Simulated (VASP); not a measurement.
Input of a VASP 6.6.1 run:

INCAR

```
SYSTEM = ZnSe2
  PREC = Accurate
  ENCUT = 520
  EDIFF = 1E-6
  ISMEAR = 0
  SIGMA = 0.1
  LREAL = .False.
  LASPH = .True.
  NELM = 80
  ALGO = Normal
  ISIF = 2
  LWAVE = .False.
  LCHARG = .True.
  GGA = PE
  LELF = .True.
  LVHAR = .True.
  NBANDS = 19
```

Contents of KPOINTS:

```
Automatic mesh
0
Gamma
  6 6 6
  0 0 0
```

Contents of POSCAR:

```
ZnSe2
1.0
    1.8642551873      1.0763282342      5.1840503495
   -1.8642551873      1.0763282342      5.1840503495
    0.0000000000     -2.1526564684      5.1840503495
Zn Se
1 2
Direct
    0.0000000000      0.0000000000      0.0000000000
    0.7601498878      0.7601498878      0.7601498878
    0.2398501122      0.2398501122      0.2398501122
```

Potentials or basis: VASP PAW PBE potentials, release 64 (Zn, Se).

Command:

```bash
$ cat potpaw_PBE.64/Zn/POTCAR potpaw_PBE.64/Se/POTCAR > POTCAR
$ mpirun -np 1 vasp_std > vasp.out
```

Question: Estimate the pressure.

Answer: 0.1 GPa.

Question: Estimate the largest force.

Answer: 0.029 eV/Å.

Question: Predict the band gap on the k mesh.

Answer: Zero (bands 12 and 13 overlap by 1.73 eV).

Forces in eV/Å, atoms in the order of the input:
```
Zn   0.000  0.000  0.000
Se   0.000  0.000  0.029
Se   0.000  0.000 -0.029
```

The PBE single point behind this (3 atoms in its input) took 54 s on one MPI rank of Intel Xeon Platinum 8259CL (Skylake/Cascade Lake). The host was shared with other jobs.
